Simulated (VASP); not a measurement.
# InAs in VASP: further runs, part 2 of 2

VASP 6.6.1. Earlier steps stand in the parts before.

### 3 Single point, PBE+D3(BJ)

This run uses another cell than the first one.

Contents of INCAR:

```
ALGO = Normal
DIPOL = 0.5 0.5 0.500
EDIFF = 1E-6
ENCUT = 400
GGA = PE
GGA_COMPAT = F
IDIPOL = 3
ISIF = 2
ISMEAR = 0
IVDW = 12
LASPH = T
LCHARG = F
LDIPOL = T
LREAL = F
LWAVE = F
NBANDS = 16
NELM = 120
NELMDL = -8
PREC = Accurate
SIGMA = 0.01
```

Contents of KPOINTS:

```
k-points
0
Gamma
  12 12 1
```

Contents of POSCAR:

```
InAs
1.0
    4.3354371118      0.0000000000      0.0000000000
   -2.1677185559      3.7545986754      0.0000000000
    0.0000000000      0.0000000000     28.0000000000
In As
1 1
Direct
    0.3333333333      0.6666666667      0.5119389435
    0.6666666667      0.3333333333      0.4880610565
```

Potentials or basis: VASP PAW PBE potentials, release 64 (In_d, As).

The run is started by

```console
$ cat potpaw_PBE.64/In_d/POTCAR potpaw_PBE.64/As/POTCAR > POTCAR
$ mpirun -np 1 vasp_std > vasp.out
```

OUTCAR:

```text
EDIFF = 1E-6
   ENCUT = 400
   GGA = PE
   ISIF = 2
   ISMEAR = 0
   IVDW = 12
   LASPH = T
   LREAL = F
   NELM = 120
   NELMDL = -8
   PREC = Accurate
 IVDW          = 12

 ion  position               nearest neighbor table
   1  0.333  0.667  0.512-   2 2.59   2 2.59   2 2.59
   2  0.667  0.333  0.488-   1 2.59   1 2.59   1 2.59

  LATTYP: Found a hexagonal cell.
 ALAT       =     4.3354371118
 C/A-ratio  =     6.4584029887

  Lattice vectors:

 A1 = (   4.3354371118,   0.0000000000,   0.0000000000)
[... 546 lines left out ...]

 Edisp (eV)   -0.26654

 E8    (eV) :    -0.1314

  FORCE on cell =-STRESS in cart. coord.  units (eV):
  Direction    XX          YY          ZZ          XY          YZ          ZX
  --------------------------------------------------------------------------------------
  -------------------------------------------------------------------------------------
  Total       0.02238     0.02238    -0.01805     0.00000    -0.00000     0.00000
  in kB       0.07869     0.07869    -0.06345     0.00000    -0.00000     0.00000
  external pressure =        0.03 kB  Pullay stress =        0.00 kB

 VOLUME and BASIS-vectors are now :
 -----------------------------------------------------------------------------
  energy-cutoff  :      400.00
  volume of cell :      455.78
      direct lattice vectors                 reciprocal lattice vectors
     4.335437112  0.000000000  0.000000000     0.230657250  0.133170025  0.000000000
    -2.167718556  3.754598675  0.000000000     0.000000000  0.266340050  0.000000000
     0.000000000  0.000000000 28.000000000     0.000000000  0.000000000  0.035714286

 POSITION                                       TOTAL-FORCE (eV/Angst)
 -----------------------------------------------------------------------------------
     -0.00000      2.50307     14.33429         0.000000     -0.000000      0.002820
      2.16772      1.25153     13.66571        -0.000000      0.000000     -0.002820
 -----------------------------------------------------------------------------------
    total drift:                               -0.000001      0.000001     -0.000571

  FREE ENERGIE OF THE ION-ELECTRON SYSTEM (eV)
  ---------------------------------------------------
  free  energy   TOTEN  =        -7.1827609967 eV

  energy  without entropy=       -7.1827609967  energy(sigma->0) =       -7.18276100

 vacuum level on the upper side and lower side of the slab         0.608         1.569
```

It took 3.2 min on 1 thread of Intel Xeon 8481C, shared host; peak memory 0.44 GiB.

What came out:

* Free energy: -7.1828 eV
* Band gap on the k mesh: 0.85 eV
* Dispersion energy per atom: -0.133 eV

Forces in eV/Å, atoms in the order of the input:
```
In   0.000  0.000  0.003
As   0.000  0.000 -0.003
```

Levels at points of the mesh, in eV from the valence-band top:
| k point | band 6 | band 7 | band 8 | band 9 | band 10 | band 11 | band 12 | band 13 |
| --- | --- | --- | --- | --- | --- | --- | --- | --- |
| (0.00, 0.00, 0.00) | -10.40 | -2.28 | 0.00 | 0.00 | 0.85 | 3.19 | 4.62 | 4.99 |
| (0.50, 0.00, 0.00) | -9.32 | -5.01 | -1.24 | -0.46 | 1.71 | 2.74 | 5.76 | 6.61 |

Caveat: spin-orbit coupling is left out, which moves the levels of the heavy elements.

### 4 Single point, PBE+D3(BJ) (biaxial strain -0.040, then relaxed in part)

Contents of INCAR:

```
SYSTEM = InAs
ALGO = Normal
DIPOL = 0.5 0.5 0.500
EDIFF = 1E-6
ENCUT = 400
GGA = PE
GGA_COMPAT = .False.
IDIPOL = 3
ISIF = 2
ISMEAR = 0
IVDW = 12
LASPH = .True.
LCHARG = .True.
LDIPOL = .True.
LELF = .True.
LREAL = .False.
LVACPOTAV = .True.
LVHAR = .True.
LWAVE = .False.
NBANDS = 16
NELM = 120
NELMDL = -8
PREC = Accurate
SIGMA = 0.01
```

Contents of KPOINTS:

```
k-points
0
Gamma
  12 12 1
  0 0 0
```

Contents of POSCAR:

```
InAs
1.0
    4.1620196274      0.0000000000      0.0000000000
   -2.0810098137      3.6044147283      0.0000000000
    0.0000000000      0.0000000000     28.0000000000
In As
1 1
Direct
    0.3333333333      0.6666666667      0.5143257663
    0.6666666667      0.3333333333      0.4856742337
```

The run is started by

```console
$ cat potpaw_PBE.64/In_d/POTCAR potpaw_PBE.64/As/POTCAR > POTCAR
$ mpirun -np 1 vasp_std > vasp.out
```

It took 3.1 min on 1 thread of Intel Xeon 8481C, shared host; peak memory 0.43 GiB.

The run converged. Its results:

```yaml
Free_energy: -7.0881 eV
Band_gap_on_the_k_mesh: 1.20 eV
Dispersion_energy_per_atom: -0.146 eV
```

Forces in eV/Å, atoms in the order of the input:
```
In   0.000  0.000  0.003
As   0.000  0.000 -0.003
```

Levels at points of the mesh, in eV from the valence-band top:
```csv
k point,band 7,band 8,band 9,band 10,band 11,band 12
"(0.00, 0.00, 0.00)",-2.98,0.00,0.00,1.19,2.60,4.00
"(0.50, 0.00, 0.00)",-5.44,-1.40,-1.03,1.24,2.71,5.23
```

Caveat: the cell differs from its parent crystal (biaxial strain -0.040, then relaxed in part); spin-orbit coupling is left out, which moves the levels of the heavy elements.

### 5 Summary

```csv
cell,gap on the mesh (eV)
"a = 4.429, b = 4.429, c = 28.000 Å, angles 90.0, 90.0, 120.0°, 2 atoms, atomic positions A",0.23
"a = 4.335, b = 4.335, c = 28.000 Å, angles 90.0, 90.0, 120.0°, 2 atoms, atomic positions B",0.85
"a = 4.162, b = 4.162, c = 28.000 Å, angles 90.0, 90.0, 120.0°, 2 atoms, atomic positions C",1.20
```

Alike in all rows: task single point; level PBE+D3(BJ); potentials or basis VASP PAW PBE potentials, release 64 (In_d, As); no spin polarisation; k mesh 12 × 12 × 1; cutoff (eV) 400; smearing gaussian 0.01 eV.

Caveats: spin-orbit coupling is left out, which moves the levels of the heavy elements; semilocal functionals underestimate gaps, and a narrow one can read as zero (at least some runs).

Absolute energies hang on the potentials; compare differences alone.
